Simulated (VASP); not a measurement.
A run of VASP 6.6.1:

Contents of INCAR:

```
SYSTEM = RaF2
ALGO = Normal ; EDIFF = 1E-6
ENCUT = 520 ; GGA = PE
ISIF = 2 ; ISMEAR = 0
LASPH = .True. ; LCHARG = .False.
LREAL = .False. ; LWAVE = .False.
NBANDS = 19 ; NELM = 100
PREC = Accurate ; SIGMA = 0.05
```

File KPOINTS:

```
k-points
0
Gamma
  8 8 8
  0 0 0
```

Contents of POSCAR:

```
RaF2
1.0
   -1.9643722258      1.9643722258      4.0459803249
    1.9643722258     -1.9643722258      4.0459803249
    1.9643722258      1.9643722258     -4.0459803249
Ra F
1 2
Direct
    0.0000000000      0.0000000000      0.0000000000
    0.3396522620      0.3396522620      0.0000000000
    0.6603477380      0.6603477380      0.0000000000
```

Potentials or basis: VASP PAW PBE potentials, release 64 (Ra_sv, F).

The run is started by

```bash
$ cat potpaw_PBE.64/Ra_sv/POTCAR potpaw_PBE.64/F/POTCAR > POTCAR
$ mpirun -np 1 vasp_std > vasp.out
```

Hardware: 1 thread of Intel(R) Xeon(R) 6975P-C (Granite Rapids), on a shared host.

Problem. Estimate the wall time of this run.

Solution. Run time: 2.2 min on 1 thread of Intel(R) Xeon(R) 6975P-C (Granite Rapids), with other jobs on the host, peak memory 0.29 GiB. Counts: scf iterations 15, k points 59.
